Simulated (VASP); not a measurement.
# Zn (P1) in VASP: notebook

Zn is run at these levels: PBEsol; tasks: single point.

All numbers are computed with VASP 6.6.1; they aren't measurements. Logs are shortened: lines on timing, memory, paths and dates and some standing lists are left out, and cuts for length are marked.

### Step 1. The cell of the first run

The typed cell holds 4 atoms: a = 5.340 Å, b = 2.670 Å, c = 4.966 Å, α = 90.00°, β = 90.00°, γ = 120.00°.

### Step 2. Single point, PBEsol

The input, INCAR:

```
ALGO = Normal
EDIFF = 1E-6
ENCUT = 400
GGA = PS
GGA_COMPAT = F
ISIF = 2
ISMEAR = -1
LASPH = T
LCHARG = F
LREAL = F
LWAVE = F
NBANDS = 32
NELM = 120
PREC = Accurate
SIGMA = 0.08
```

The input, KPOINTS:

```
k-points
0
Gamma
  4 8 4
```

The input, POSCAR:

```
Zn
1.0
    5.3400000000      0.0000000000      0.0000000000
   -1.3350000000      2.3122878281      0.0000000000
    0.0000000000      0.0000000000      4.9660000000
Zn
4
Direct
    0.1576898785      0.6661610122      0.2407233186
    0.6262729441      0.6040108775      0.2321361257
    0.3369341595      0.2755059263      0.7612577527
    0.8297006846      0.3901106035      0.7528813935
```

Potentials or basis: VASP PAW PBE potentials, release 64 (Zn).

On the command line:

```
> cat potpaw_PBE.64/Zn/POTCAR > POTCAR
> mpirun -np 1 vasp_std > vasp.out
```

OUTCAR:

```text
EDIFF = 1E-6
   ENCUT = 400
   GGA = PS
   ISIF = 2
   ISMEAR = -1
   LASPH = T
   LREAL = F
   NELM = 120
   PREC = Accurate

 ion  position               nearest neighbor table
   1  0.158  0.666  0.241-   2 2.50   2 2.59   2 2.76   3 2.77   2 2.84   4 2.86   3 2.94   3 2.95
                             4 2.96
   2  0.626  0.604  0.232-   1 2.50   1 2.59   3 2.70   1 2.76   4 2.79   1 2.84   3 2.95   4 2.97
                             4 2.99
   3  0.337  0.276  0.761-   4 2.49   4 2.55   2 2.70   1 2.77   4 2.82   4 2.87   1 2.94   1 2.95
                             2 2.95
   4  0.830  0.390  0.753-   3 2.49   3 2.55   2 2.79   3 2.82   1 2.86   3 2.87   1 2.96   2 2.97
                             2 2.99

  Warning from LATTYP: Monoclinic adjustment (A1->A3, A2->A1, A3->A2)!
  LATTYP: Found a simple orthorhombic cell.
 ALAT       =     2.6700000000
 B/A-ratio  =     1.7320508076
 C/A-ratio  =     1.8599250936

  Lattice vectors:

 A1 = (   1.3350000000,  -2.3122878281,   0.0000000000)
 A2 = (   4.0050000000,   2.3122878281,   0.0000000000)
 A3 = (   0.0000000000,   0.0000000000,   4.9660000000)

Analysis of symmetry for initial positions (statically):
=====================================================================
 Subroutine PRICEL returns:
 Original cell was already a primitive cell.

 Routine SETGRP: Setting up the symmetry group for a
 simple orthorhombic supercell.

 Subroutine GETGRP returns: Found  1 space group operations
 (whereof  1 operations were pure point group operations)
 out of a pool of  8 trial point group operations.

The static configuration has the point symmetry C_1 .

Analysis of symmetry for dynamics (positions and initial velocities):
=====================================================================
 Subroutine PRICEL returns:
 Original cell was already a primitive cell.

 Routine SETGRP: Setting up the symmetry group for a
 simple orthorhombic supercell.

 Subroutine GETGRP returns: Found  1 space group operations
 (whereof  1 operations were pure point group operations)
 out of a pool of  8 trial point group operations.

The dynamic configuration has the point symmetry C_1 .

 Subroutine INISYM returns: Found  1 space group operations
 (whereof  1 operations are pure point group operations),
 and found     1 'primitive' translations

----------------------------------------------------------------------------------------

                                     Primitive cell
[... 94 lines left out ...]
   NELM   =    120;   NELMIN=  2; NELMDL= -5     # of ELM steps
   EDIFF  = 0.1E-05   stopping-criterion for ELM
   LREAL  =      F    real-space projection
   EDIFFG = 0.1E-04   stopping-criterion for IOM
   NSW    =      0    number of steps for IOM
   IBRION =     -1    ionic relax: 0-MD 1-quasi-New 2-CG
   NFREE  =      0    steps in history (QN), initial steepest desc. (CG)
   ISIF   =      2    stress and relaxation
   ISYM   =      2    0-nonsym 1-usesym 2-fastsym
   POTIM  = 0.5000    time-step for ionic-motion
   TEBEG  =    0.0;   TEEND  =   0.0 temperature during run
   PSTRESS=    0.0 pullay stress
   NELECT =      48.0000    total number of electrons
   NUPDOWN=      -1.0000    fix difference up-down
   EMIN   =  10.00;   EMAX   =-10.00  energy-range for DOS
   EFERMI =   0.00;   METHOD = LEGACY
   ISMEAR =    -1;   SIGMA  =   0.08  broadening in eV -4-tet -1-fermi 0-gaus
   EFERMI_NEDOS =   21; number of points for ismear=-14 and -15
   IALGO  =     38    algorithm
   IMIX   =      4    mixing-type and parameters
     AMIX     =   0.40;   BMIX     =  1.00
     AMIX_MAG =   1.60;   BMIX_MAG =  1.00
  volume/ion in A,a.u.               =      15.33       103.45
  Fermi-wavevector in a.u.,A,eV,Ry     =   1.508778  2.851177 30.972445  2.276410
  Thomas-Fermi vector in A             =   2.619187
   LORBIT       =      0    0 simple, 1 ext, 2 COOP (PROOUT), +10 PAW based schemes
   GGA     = PS    functional components
   LHFCALC =     F    Hartree Fock is set to
   AEXX    =    0.0000 exact exchange contribution
   IVDW    =     0    specifies the selected vdW correction
   LEPSILON=     F    determine dielectric tensor
   LRPA    =     F    only Hartree local field effects (RPA)
 non-spin polarized calculation
  energy-cutoff  :      400.00
  volume of cell :       61.32
 maximum number of plane-waves:      1134
 NGX is ok and might be reduce to    36

 number of electron      48.0000003 magnetization

 Free energy of the ion-electron system (eV)
  ---------------------------------------------------
  ext. energy  EPLUGINS =         0.00000000
  ---------------------------------------------------
  free energy    TOTEN  =        -6.06263149 eV

  energy without entropy =       -6.03954035  energy(sigma->0) =       -6.05108592

 E-fermi :   2.7607     XC(G=0): -11.6456

 val. band max:        2.7529451398   @ k =   0.0000   0.3750   0.0000
 cond. band min:       2.8089825026   @ k =  -0.2500   0.2500   0.5000
 fundamental gap:      0.0560373627
 Fermi energy:         2.7607332377

 k-point     1 :       0.0000    0.0000    0.0000
  band No.  band energies     occupation
      1      -7.5122      2.00000
      2      -5.7129      2.00000
      3      -5.4916      2.00000
      4      -5.3518      2.00000
      5      -5.2594      2.00000
      6      -5.0307      2.00000
[... 829 lines left out ...]
     31      12.7181      0.00000
     32      13.5217      0.00000

 [... further k-points ...]

------------------------ aborting loop because EDIFF is reached ----------------------------------------

  FORCE on cell =-STRESS in cart. coord.  units (eV):
  Direction    XX          YY          ZZ          XY          YZ          ZX
  --------------------------------------------------------------------------------------
  -------------------------------------------------------------------------------------
  Total       -0.9237267     -1.1791733     -2.6819328      0.2667151      0.0276078      0.0539760
  in kB      -24.1359387    -30.8104728    -70.0758890      6.9689659      0.7213615      1.4103334
  external PRESSURE =     -41.6741002 kB  Pullay stress =       0.0000000 kB

 VOLUME and BASIS-vectors are now :
 -----------------------------------------------------------------------------
  energy-cutoff  :      400.00
  volume of cell :       61.32
      direct lattice vectors                 reciprocal lattice vectors
     5.340000000  0.000000000  0.000000000     0.187265918  0.108118028  0.000000000
    -1.335000000  2.312287828  0.000000000     0.000000000  0.432472112  0.000000000
     0.000000000  0.000000000  4.966000000     0.000000000  0.000000000  0.201369311

 POSITION                                       TOTAL-FORCE (eV/Angst)
 -----------------------------------------------------------------------------------
     -0.04726      1.54036      1.19543        -0.512836     -0.437577      0.165664
      2.53794      1.39665      1.15279         0.596714      0.493874      0.247899
      1.43143      0.63705      3.78041        -0.443790      0.183180     -0.268061
      3.90980      0.90205      3.73881         0.359912     -0.239478     -0.145503
 -----------------------------------------------------------------------------------
    total drift:                                0.003695     -0.001565      0.001140

  FREE ENERGIE OF THE ION-ELECTRON SYSTEM (eV)
  ---------------------------------------------------
  free  energy   TOTEN  =        -6.0626314875 eV

  energy  without entropy=       -6.0395403533  energy(sigma->0) =       -6.05108592
```

OSZICAR:

```text
N       E                     dE             d eps       ncg     rms          rms(c)
DAV:   1     0.263070198435E+03    0.26307E+03   -0.19711E+04  4384   0.201E+03
DAV:   2     0.970398571212E+01   -0.25337E+03   -0.24098E+03  4376   0.360E+02
DAV:   3    -0.647558899434E+01   -0.16180E+02   -0.16063E+02  5016   0.104E+02
DAV:   4    -0.665043467195E+01   -0.17485E+00   -0.17482E+00  4632   0.123E+01
DAV:   5    -0.665072236921E+01   -0.28770E-03   -0.28769E-03  4992   0.422E-01    0.594E+00
DAV:   6    -0.610275665046E+01    0.54797E+00   -0.25861E+00  4984   0.261E+01    0.432E+00
DAV:   7    -0.607622689814E+01    0.26530E-01   -0.10137E-01  5008   0.431E+00    0.224E+00
DAV:   8    -0.606281856789E+01    0.13408E-01   -0.75447E-03  5752   0.231E+00    0.149E-01
DAV:   9    -0.606262812315E+01    0.19044E-03   -0.18327E-03  4896   0.148E+00    0.494E-02
DAV:  10    -0.606262730858E+01    0.81456E-06   -0.48049E-04  5040   0.287E-01    0.284E-02
DAV:  11    -0.606263149190E+01   -0.41833E-05   -0.13079E-04  4552   0.333E-01    0.146E-02
DAV:  12    -0.606263194858E+01   -0.45668E-06   -0.13415E-05  4968   0.100E-01    0.545E-03
DAV:  13    -0.606263148748E+01    0.46109E-06   -0.28101E-06  3248   0.663E-02
   1 F= -.60626315E+01 E0= -.60510859E+01  d E =-.230911E-01
```

stdout:

```text
POSCAR found type information on POSCAR Zn
 POSCAR found :  1 types and       4 ions
 scaLAPACK will be used
 -----------------------------------------------------------------------------
|                                                                             |
|                                                                             |
|     You enforced a specific xc type in the INCAR file but a different       |
|     I HOPE YOU KNOW WHAT YOU ARE DOING!                                     |
|                                                                             |
 -----------------------------------------------------------------------------

 LDA part: xc-table for (Slater+PW92), standard interpolation
 POSCAR, INCAR and KPOINTS ok, starting setup
 FFT: planning ... GRIDC
 FFT: planning ... GRID_SOFT
 FFT: planning ... GRID
 WAVECAR not read
 entering main loop
```

Wall time 49 s (1 thread of Intel Xeon Platinum 8375C at 2.90GHz (Ice Lake), shared host); peak memory 0.19 GiB.

Results:

```yaml
Free_energy: -6.0626 eV
Pressure: -4.2 GPa
Largest_force: 0.813 eV/Å
Band_gap_on_the_k_mesh: zero (bands 24 and 25 overlap by 3.60 eV)
```

Forces on the atoms (eV/Å):
```
Zn  -0.513 -0.438  0.166
Zn   0.597  0.494  0.248
Zn  -0.444  0.183 -0.268
Zn   0.360 -0.239 -0.146
```

Stress tensor (GPa, compression positive):
```
-2.41  0.70  0.14
 0.70 -3.08  0.07
 0.14  0.07 -7.01
```

Caveat: the cell stands under tension; the PAW data sets were made with another functional, which shifts forces and pressure a little.

### Step 3. Single point, PBEsol

The input, INCAR:

```
SYSTEM = Zn
PREC     = Accurate       ! precision mode
ENCUT    = 400            ! plane-wave cutoff, eV
EDIFF    = 1E-6           ! SCF threshold, eV
ISMEAR   = -1             ! smearing method
SIGMA    = 0.08           ! smearing width, eV
LREAL    = .FALSE.        ! projectors in reciprocal space
LASPH    = .TRUE.         ! aspherical terms in the spheres
NELM     = 120            ! most SCF steps
ALGO     = Normal         ! electronic algorithm
ISIF     = 2              ! what is computed and relaxed
LWAVE    = .FALSE.        ! write WAVECAR
LCHARG   = .FALSE.        ! write CHGCAR
GGA      = PS             ! functional
NBANDS   = 32             ! bands
GGA_COMPAT= .FALSE.
```

The input, KPOINTS:

```
Automatic mesh
0
G
  4 8 4
  0 0 0
```

The input, POSCAR:

```
Zn
1.0
    5.3400000000      0.0000000000      0.0000000000
   -1.3350000000      2.3122878281      0.0000000000
    0.0000000000      0.0000000000      4.9660000000
Zn
4
Direct
    0.1512130250      0.6606962946      0.2313461538
    0.6238611667      0.5770596479      0.2217815143
    0.3374986283      0.2638192324      0.7562126460
    0.8183338293      0.4012004858      0.7550189287
```

Potentials or basis: VASP PAW PBE potentials, release 64 (Zn).

On the command line:

```
> cat potpaw_PBE.64/Zn/POTCAR > POTCAR
> mpirun -np 1 vasp_std > vasp.out
```

It took 49 s on 1 thread of Intel Xeon Platinum 8375C at 2.90GHz (Ice Lake), shared host; peak memory 0.19 GiB.

It converged, with:

- Free energy: -5.9780 eV
- Pressure: -3.2 GPa
- Largest force: 0.898 eV/Å
- Band gap on the k mesh: zero (bands 24 and 25 overlap by 3.65 eV)

Forces on the atoms (eV/Å):
```
Zn  -0.438 -0.485  0.225
Zn   0.460  0.556  0.381
Zn  -0.824  0.083 -0.350
Zn   0.802 -0.153 -0.257
```

Stress tensor (GPa, compression positive):
```
-0.48  1.00  0.01
 1.00 -2.61  0.18
 0.01  0.18 -6.47
```

Levels at points of the mesh, in eV from the Fermi level:
```tsv
k point	band 20	band 21	band 22	band 23	band 24	band 25	band 26	band 27	band 28	band 29
(0.00, 0.00, 0.00)	-6.87	-6.76	-3.47	-2.97	-2.60	-2.08	2.92	3.94	4.02	5.58
(0.50, 0.00, 0.00)	-6.96	-6.94	-6.88	-1.91	-1.58	-1.26	-0.75	6.73	6.94	11.97
(0.00, 0.50, 0.00)	-6.74	-2.95	-2.61	-2.17	-1.71	2.42	2.87	3.24	3.71	3.97
(0.50, 0.50, 0.00)	-6.79	-4.03	-4.02	1.21	1.56	1.93	2.58	3.14	3.25	3.59
(0.00, 0.00, 0.50)	-6.90	-6.85	-6.76	-1.84	-1.78	0.36	0.39	4.17	5.19	9.92
(0.50, 0.00, 0.50)	-6.89	-6.48	-6.17	-5.96	-5.63	5.70	6.15	6.60	6.88	7.94
(0.00, 0.50, 0.50)	-6.74	-1.97	-1.79	-1.65	-1.51	0.10	0.13	0.24	0.44	9.92
(0.50, 0.50, 0.50)	-6.85	-3.05	-2.73	-2.43	-2.09	3.48	3.93	4.25	4.67	4.98
```

Caveat: the stress differs along the axes, from -6 to -0 GPa; the PAW data sets were made with another functional, which shifts forces and pressure a little.

The gap in the log of VASP goes by the Fermi energy; the results here count the filled bands.